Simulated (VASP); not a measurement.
Wanted: the native input for a VASP 6.6.1 run.

* Task: single point
* Functional: PBE
* Potentials or basis: VASP PAW PBE potentials, release 64 (Cs_sv, Sc_sv, Cd)
* Cutoff: 500 eV
* k mesh: 3 × 3 × 3
* Occupations: gaussian, width 0.2 eV
* Spin: no spin polarisation
* Dipole correction: no
* Further INCAR settings: ALGO = Normal; EDIFF = 1e-06; NBANDS = 34

The structure of Cs2ScCd2 lies in POSCAR:

```
Cs2ScCd2
1.0
    7.1702328643      0.0000000000      0.0000000000
    0.0000000000      7.1702328643      0.0000000000
    0.0000000000      0.0000000000      5.6538341849
Cs Sc Cd
2 1 2
Direct
    0.0000000000      0.5000000000      0.8025530793
    0.5000000000      0.0000000000      0.8025530793
    0.0000000000      0.0000000000      0.3035881627
    0.5000000000      0.5000000000      0.2996593493
    0.0000000000      0.0000000000      0.8036578893
```

The cell was generated, and may not be a known phase.

One way to write it, as run:

INCAR

```
SYSTEM = Cs2ScCd2
  ALGO = Normal
  EDIFF = 1E-6
  ENCUT = 500
  GGA = PE
  GGA_COMPAT = .FALSE.
  ISIF = 2
  ISMEAR = 0
  LASPH = .TRUE.
  LCHARG = .TRUE.
  LELF = .TRUE.
  LREAL = .FALSE.
  LVHAR = .TRUE.
  LWAVE = .FALSE.
  NBANDS = 34
  NELM = 120
  PREC = Accurate
  SIGMA = 0.2
```

KPOINTS

```
k-points
0
G
  3 3 3
  0 0 0
```

Potentials or basis: VASP PAW PBE potentials, release 64 (Cs_sv, Sc_sv, Cd).

Run with:

```console
$ cat potpaw_PBE.64/Cs_sv/POTCAR potpaw_PBE.64/Sc_sv/POTCAR potpaw_PBE.64/Cd/POTCAR > POTCAR
$ mpirun -np 1 vasp_std > vasp.out
```

Results of the run:

```
Pressure               : 0.4 GPa
Largest force          : 0.004 eV/Å
Band gap on the k mesh : zero (an odd number of electrons rules out a gap without spin polarisation)
```

Caveat: the k points lie up to 0.37 Å⁻¹ apart, too coarse for converged energies and pressures of a metal; spin-orbit coupling is left out, which moves the levels of the heavy elements.

Run time: 2.6 min on 1 thread of Intel(R) Xeon(R) Processor (Emerald Rapids), on a shared host, peak memory 0.36 GiB.
